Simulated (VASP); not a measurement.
# SiW (CsCl type) in VASP: a series of runs, part 3 of 3

VASP 6.6.1. Earlier steps stand in the parts before.

### 4 Single point, PBE

File INCAR:

```
  PREC = Accurate
  ENCUT = 500
  EDIFF = 1E-6
  ISMEAR = -1
  SIGMA = 0.28
  LREAL = F
  LASPH = T
  NELM = 120
  ALGO = Normal
  ISIF = 2
  LWAVE = F
  LCHARG = F
  GGA = PE
  NBANDS = 16
  GGA_COMPAT = F
```

File KPOINTS:

```
Automatic mesh
0
Gamma
  11 11 11
```

File POSCAR:

```
SiW
1.0
    3.0570944066      0.0000000000      0.0000000000
    0.0000000000      3.0570944066      0.0000000000
    0.0000000000      0.0000000000      3.0570944066
W Si
1 1
Direct
    0.0000000000      0.0000000000      0.0000000000
    0.5000000000      0.5000000000      0.5000000000
```

Potentials or basis: VASP PAW PBE potentials, release 64 (W_sv, Si).

The run is started by

```sh
cat potpaw_PBE.64/W_sv/POTCAR potpaw_PBE.64/Si/POTCAR > POTCAR
mpirun -np 1 vasp_std > vasp.out
```

OUTCAR:

```text
PREC = Accurate
   ENCUT = 500
   EDIFF = 1E-6
   ISMEAR = -1
   LREAL = F
   LASPH = T
   NELM = 120
   ISIF = 2
   GGA = PE

 ion  position               nearest neighbor table
   1  0.000  0.000  0.000-   2 2.65   2 2.65   2 2.65   2 2.65   2 2.65   2 2.65   2 2.65   2 2.65

   2  0.500  0.500  0.500-   1 2.65   1 2.65   1 2.65   1 2.65   1 2.65   1 2.65   1 2.65   1 2.65

  LATTYP: Found a simple cubic cell.
 ALAT       =     3.0570944066

  Lattice vectors:

 A1 = (   3.0570944066,   0.0000000000,   0.0000000000)
 A2 = (   0.0000000000,   3.0570944066,   0.0000000000)
 A3 = (   0.0000000000,   0.0000000000,   3.0570944066)

Analysis of symmetry for initial positions (statically):
=====================================================================
 Subroutine PRICEL returns:
 Original cell was already a primitive cell.

 Routine SETGRP: Setting up the symmetry group for a
 simple cubic supercell.

 Subroutine GETGRP returns: Found 48 space group operations
 (whereof 48 operations were pure point group operations)
 out of a pool of 48 trial point group operations.

The static configuration has the point symmetry O_h .

Analysis of symmetry for dynamics (positions and initial velocities):
=====================================================================
 Subroutine PRICEL returns:
 Original cell was already a primitive cell.

 Routine SETGRP: Setting up the symmetry group for a
 simple cubic supercell.

 Subroutine GETGRP returns: Found 48 space group operations
 (whereof 48 operations were pure point group operations)
 out of a pool of 48 trial point group operations.

The dynamic configuration has the point symmetry O_h .

 Subroutine INISYM returns: Found 48 space group operations
 (whereof 48 operations are pure point group operations),
 and found     1 'primitive' translations

----------------------------------------------------------------------------------------

                                     Primitive cell

  volume of cell :      28.5711

  direct lattice vectors                    reciprocal lattice vectors
     3.057094407  0.000000000  0.000000000     0.327107988  0.000000000  0.000000000
     0.000000000  3.057094407  0.000000000     0.000000000  0.327107988  0.000000000
     0.000000000  0.000000000  3.057094407     0.000000000  0.000000000  0.327107988

  length of vectors
     3.057094407  3.057094407  3.057094407     0.327107988  0.327107988  0.327107988

  position of ions in fractional coordinates (direct lattice)
     0.000000000  0.000000000  0.000000000
     0.500000000  0.500000000  0.500000000

  ion indices of the primitive-cell ions
   primitive index   ion index
                 1           1
                 2           2

----------------------------------------------------------------------------------------

 KPOINTS: Automatic mesh

Automatic generation of k-mesh.
 Grid dimensions read from file:
 generate k-points for:   11   11   11

 Generating k-lattice:

  Cartesian coordinates                     Fractional coordinates (reciprocal lattice)
     0.029737090  0.000000000  0.000000000     0.090909091  0.000000000  0.000000000
     0.000000000  0.029737090  0.000000000     0.000000000  0.090909091  0.000000000
     0.000000000  0.000000000  0.029737090     0.000000000  0.000000000  0.090909091

  Length of vectors
     0.029737090  0.029737090  0.029737090

  Shift w.r.t. Gamma in fractional coordinates (k-lattice)
     0.000000000  0.000000000  0.000000000

 Subroutine IBZKPT returns following result:
 ===========================================

 Found     56 irreducible k-points:

 Following reciprocal coordinates:
            Coordinates               Weight
  0.000000  0.000000  0.000000      1.000000
  0.090909  0.000000  0.000000      6.000000
  0.181818  0.000000  0.000000      6.000000
  0.272727  0.000000  0.000000      6.000000
  0.363636  0.000000  0.000000      6.000000
  0.454545  0.000000  0.000000      6.000000
[... 16 lines left out ...]
  0.181818  0.090909  0.090909     24.000000
  0.272727  0.090909  0.090909     24.000000
 [... further k-points ...]
   k-points           NKPTS =     56   k-points in BZ     NKDIM =     56   number of bands    NBANDS=     16
   number of dos      NEDOS =    301   number of ions     NIONS =      2
   total plane-waves  NPLWV =  13824
   dimension x,y,z NGX =    24 NGY =   24 NGZ =   24
   dimension x,y,z NGXF=    48 NGYF=   48 NGZF=   48
   ions per type =               1   1
   NGX,Y,Z   is equivalent  to a cutoff of  13.05, 13.05, 13.05 a.u.
   NGXF,Y,Z  is equivalent  to a cutoff of  26.10, 26.10, 26.10 a.u.
 SYSTEM =  unknown system
   PREC   = accura    normal or accurate (medium, high low for compatibility)
   ISTART =      0    job   : 0-new  1-cont  2-samecut
   ICHARG =      2    charge: 1-file 2-atom 10-const
   ISPIN  =      1    spin polarized calculation?
   LNONCOLLINEAR =      F non collinear calculations
   LSORBIT =      F    spin-orbit coupling
   LASPH  =      T    aspherical Exc in radial PAW
   ENCUT  =  500.0 eV  36.75 Ry    6.06 a.u.   5.57  5.57  5.57*2*pi/ulx,y,z
   NELM   =    120;   NELMIN=  2; NELMDL= -5     # of ELM steps
   EDIFF  = 0.1E-05   stopping-criterion for ELM
   LREAL  =      F    real-space projection
   EDIFFG = 0.1E-04   stopping-criterion for IOM
   NSW    =      0    number of steps for IOM
   IBRION =     -1    ionic relax: 0-MD 1-quasi-New 2-CG
   NFREE  =      0    steps in history (QN), initial steepest desc. (CG)
   ISIF   =      2    stress and relaxation
   ISYM   =      2    0-nonsym 1-usesym 2-fastsym
   POTIM  = 0.5000    time-step for ionic-motion
   TEBEG  =    0.0;   TEEND  =   0.0 temperature during run
   PSTRESS=    0.0 pullay stress
   NELECT =      18.0000    total number of electrons
   NUPDOWN=      -1.0000    fix difference up-down
   EMIN   =  10.00;   EMAX   =-10.00  energy-range for DOS
   EFERMI =   0.00;   METHOD = LEGACY
   ISMEAR =    -1;   SIGMA  =   0.28  broadening in eV -4-tet -1-fermi 0-gaus
   EFERMI_NEDOS =   21; number of points for ismear=-14 and -15
   IALGO  =     38    algorithm
   IMIX   =      4    mixing-type and parameters
     AMIX     =   0.40;   BMIX     =  1.00
     AMIX_MAG =   1.60;   BMIX_MAG =  1.00
  volume/ion in A,a.u.               =      14.29        96.40
  Fermi-wavevector in a.u.,A,eV,Ry     =   1.403428  2.652094 26.798174  1.969610
  Thomas-Fermi vector in A             =   2.526091
   LORBIT       =      0    0 simple, 1 ext, 2 COOP (PROOUT), +10 PAW based schemes
   GGA     = PE    functional components
   LHFCALC =     F    Hartree Fock is set to
   AEXX    =    0.0000 exact exchange contribution
   IVDW    =     0    specifies the selected vdW correction
   LEPSILON=     F    determine dielectric tensor
   LRPA    =     F    only Hartree local field effects (RPA)
 non-spin polarized calculation
  energy-cutoff  :      500.00
  volume of cell :       28.57
 maximum number of plane-waves:       739
 NGX is ok and might be reduce to    24

 number of electron      18.0000001 magnetization

 Free energy of the ion-electron system (eV)
  ---------------------------------------------------
  ext. energy  EPLUGINS =         0.00000000
  ---------------------------------------------------
  free energy    TOTEN  =       -18.34025593 eV

  energy without entropy =      -17.92665635  energy(sigma->0) =      -18.13345614

 E-fermi :  11.2293     XC(G=0): -12.7717

 val. band max:       11.1971753692   @ k =   0.1818   0.0000   0.0000
 cond. band min:      11.2341912276   @ k =   0.4545   0.4545   0.0909
 fundamental gap:      0.0370158584
 Fermi energy:        11.2292649305

 k-point     1 :       0.0000    0.0000    0.0000
  band No.  band energies     occupation
      1     -62.4149      2.00000
      2     -26.5299      2.00000
      3     -26.5299      2.00000
      4     -26.5299      2.00000
      5      -1.3481      2.00000
      6       7.5815      2.00000
[... 8 lines left out ...]
     15      21.8507      0.00000
     16      21.8507      0.00000
[... 419 lines left out ...]
 k-point    24 :       0.2727    0.0909    0.0909
  band No.  band energies     occupation
      1     -62.4041      2.00000
      2     -26.7234      2.00000
      3     -26.5380      2.00000
      4     -26.5355      2.00000
      5       0.3228      2.00000
      6       6.5232      2.00000
[... 8 lines left out ...]
     15      22.0313      0.00000
     16      23.5294      0.00000

 [... further k-points ...]

------------------------ aborting loop because EDIFF is reached ----------------------------------------

  FORCE on cell =-STRESS in cart. coord.  units (eV):
  Direction    XX          YY          ZZ          XY          YZ          ZX
  --------------------------------------------------------------------------------------
  -------------------------------------------------------------------------------------
  Total        0.2547949      0.2547949      0.2547949      0.0000000      0.0000000     -0.0000000
  in kB       14.2881074     14.2881074     14.2881074      0.0000000      0.0000000     -0.0000000
  external PRESSURE =      14.2881074 kB  Pullay stress =       0.0000000 kB

 VOLUME and BASIS-vectors are now :
 -----------------------------------------------------------------------------
  energy-cutoff  :      500.00
  volume of cell :       28.57
      direct lattice vectors                 reciprocal lattice vectors
     3.057094407  0.000000000  0.000000000     0.327107988  0.000000000  0.000000000
     0.000000000  3.057094407  0.000000000     0.000000000  0.327107988  0.000000000
     0.000000000  0.000000000  3.057094407     0.000000000  0.000000000  0.327107988

 POSITION                                       TOTAL-FORCE (eV/Angst)
 -----------------------------------------------------------------------------------
      0.00000      0.00000      0.00000         0.000000      0.000000      0.000000
      1.52855      1.52855      1.52855         0.000000      0.000000      0.000000
 -----------------------------------------------------------------------------------
    total drift:                                0.000000      0.000000      0.000000

  FREE ENERGIE OF THE ION-ELECTRON SYSTEM (eV)
  ---------------------------------------------------
  free  energy   TOTEN  =       -18.3402559348 eV

  energy  without entropy=      -17.9266563473  energy(sigma->0) =      -18.13345614
```

OSZICAR:

```text
N       E                     dE             d eps       ncg     rms          rms(c)
DAV:   1     0.107780695265E+03    0.10778E+03   -0.88683E+03  1792   0.115E+03
DAV:   2    -0.166255643222E+02   -0.12441E+03   -0.12018E+03  2152   0.312E+02
DAV:   3    -0.192804064818E+02   -0.26548E+01   -0.26370E+01  2064   0.428E+01
DAV:   4    -0.192972803765E+02   -0.16874E-01   -0.16872E-01  2248   0.384E+00
DAV:   5    -0.192974887091E+02   -0.20833E-03   -0.20833E-03  2056   0.405E-01    0.218E+01
DAV:   6    -0.184008040260E+02    0.89668E+00   -0.24959E+00  1904   0.132E+01    0.690E+00
DAV:   7    -0.183562848129E+02    0.44519E-01   -0.56570E-02  1912   0.177E+00    0.323E+00
DAV:   8    -0.183403955745E+02    0.15889E-01   -0.17293E-02  2056   0.851E-01    0.222E-01
DAV:   9    -0.183402942636E+02    0.10131E-03   -0.30425E-04  2072   0.135E-01    0.142E-01
DAV:  10    -0.183402639258E+02    0.30338E-04   -0.11019E-04  2048   0.115E-01    0.125E-02
DAV:  11    -0.183402563562E+02    0.75696E-05   -0.74328E-06  2064   0.302E-02    0.103E-02
DAV:  12    -0.183402559348E+02    0.42143E-06   -0.28834E-07  1088   0.471E-03
   1 F= -.18340256E+02 E0= -.18133456E+02  d E =-.413600E+00
```

stdout:

```text
POSCAR found type information on POSCAR W Si
 POSCAR found :  2 types and       2 ions
 scaLAPACK will be used
 LDA part: xc-table for (Slater+PW92), standard interpolation
 POSCAR, INCAR and KPOINTS ok, starting setup
 FFT: planning ... GRIDC
 FFT: planning ... GRID_SOFT
 FFT: planning ... GRID
 WAVECAR not read
 entering main loop
```

It took 9.3 s on 1 thread of Intel Xeon (Emerald Rapids), shared host; peak memory 0.15 GiB.

What came out:

| Quantity | Value |
| --- | --- |
| Free energy | -18.3403 eV |
| Pressure | 1.4 GPa |
| Band gap on the k mesh | zero (bands 9 and 10 overlap by 2.91 eV) |

Caveat: so wide a smearing shifts energies and pressures; spin-orbit coupling is left out, which moves the levels of the heavy elements.

### 5 Overview

| cell | smearing | gap on the mesh (eV) | pressure (GPa) |
| --- | --- | --- | --- |
| a = 3.057 Å, 2 atoms | methfessel-paxton 0.2 eV | none | 0.3 |
| a = 3.103, b = 3.103, c = 3.057 Å, 2 atoms | fermi-dirac 0.03 eV | none | -6.0 |
| a = 3.057 Å, 2 atoms | fermi-dirac 0.28 eV | none | 1.4 |

Alike in all rows: task single point; level PBE; potentials or basis VASP PAW PBE potentials, release 64 (W_sv, Si); no spin polarisation; k mesh 11 × 11 × 11; cutoff (eV) 500.

Caveats: spin-orbit coupling is left out, which moves the levels of the heavy elements; the cell stands under tension (at least some runs); so wide a smearing shifts energies and pressures (at least some runs).

Absolute energies hang on the potentials; compare differences alone.

The gap in the log of VASP goes by the Fermi energy; the results here count the filled bands.